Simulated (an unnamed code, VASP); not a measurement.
Ge: VASP beside the unnamed code

```xyz
8
Lattice="3.9750 0.0000 0.0000 -1.9875 3.4424 0.0000 0.0000 0.0000 25.5480" Properties=species:S:1:pos:R:3 pbc="T T T"
Ge    0.0000    0.0000    7.5000
Ge    1.9875    1.1475    8.3114
Ge    1.9875    1.1475   10.7455
Ge    0.0000    2.2949   11.5569
Ge    0.0000    2.2949   13.9911
Ge    0.0000    0.0000   14.8025
Ge    0.0000    0.0000   17.2366
Ge    1.9875    1.1475   18.0480
```

Alike in both runs: task single point; functional LDA; k mesh 9 × 9 × 1; occupations gaussian, width 0.1 eV; no spin polarisation.

```csv
,VASP,unnamed code
version,VASP 6.6.1,unnamed code
potentials or method,"VASP PAW LDA potentials, release 64 (Ge_d)","scalar-relativistic, plane waves, PAW"
plane-wave cutoff (eV),520,420
valence electrons in the cell,112,112
```

The unnamed code gave:

| Item | Value |
| --- | --- |
| gap on the k mesh at the Fermi level (eV) | none |
| rms of the force components (eV/Å) | 0.132 |

Problem. Which values does VASP return?

Solution. gap on the k mesh at the Fermi level (eV): none; rms of the force components (eV/Å): 0.133.

LDA's correlation is that of Perdew and Zunger in VASP and of Perdew and Wang (1992) in the unnamed code. Atom by atom the forces differ by 0.004 eV/Å (rms over components). A gap of «none» marks a metal or a gap that the smearing closes. The unnamed code's warnings: xc potential rough in thin density.

Time and hardware:

- unnamed code: 8.8 s of wall time on 4 threads of an Arm Neoverse V2, started by `dft run input.yaml --threads 4 --pin off --max-ram 8192MiB --backend cpu --events-out ev --progress --plain --runs-dir out`.

Each run was timed once on a shared host, so it is rough. A time includes anything else that the run computed. The unnamed code was a development build. These times show the scale of the cost.
